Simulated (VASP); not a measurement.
LiPb, 2 atoms in the cell. Symmetry: P4/mmm, No. 123, tetragonal system. The conventional cell has a = 3.522 Å, b = 3.522 Å, c = 3.416 Å, α = 90.00°, β = 90.00°, γ = 90.00°. Within 4.0 Å of Li (site symmetry 4/mmm) lie 8 Pb at 3.02 Å and 6 Li at 3.42 to 3.52 Å. Within 4.0 Å of Pb (site symmetry 4/mmm) lie 8 Li at 3.02 Å and 6 Pb at 3.42 to 3.52 Å.  This cell differs from its parent crystal: strain +0.000 along x and y, -0.030 along z.

```yaml
Program: VASP 6.6.1
Task: single point
Functional: PBEsol
Potentials_or_basis: VASP PAW PBE potentials, release 64 (Li_sv, Pb_d)
Cutoff: 520 eV
k_mesh: 14 × 14 × 14
Occupations: gaussian, width 0.15 eV
Spin: no spin polarisation
Dipole_correction: no
Further_INCAR_settings: ALGO = Fast; EDIFF = 1e-07; NBANDS = 16
```

Potentials or basis: VASP PAW PBE potentials, release 64 (Li_sv, Pb_d).

Launch:

```console
$ cat potpaw_PBE.64/Li_sv/POTCAR potpaw_PBE.64/Pb_d/POTCAR > POTCAR
$ mpirun -np 1 vasp_std > vasp.out
```

Hardware: 1 thread of Intel(R) Xeon(R) 6975P-C (Granite Rapids) (shared host).

Task: How long does it take, and how much memory?

Result: Run time: 3 min on 1 thread of Intel(R) Xeon(R) 6975P-C (Granite Rapids), with other jobs on the host, peak memory 0.3 GiB. Counts: scf iterations 20, k points 288.
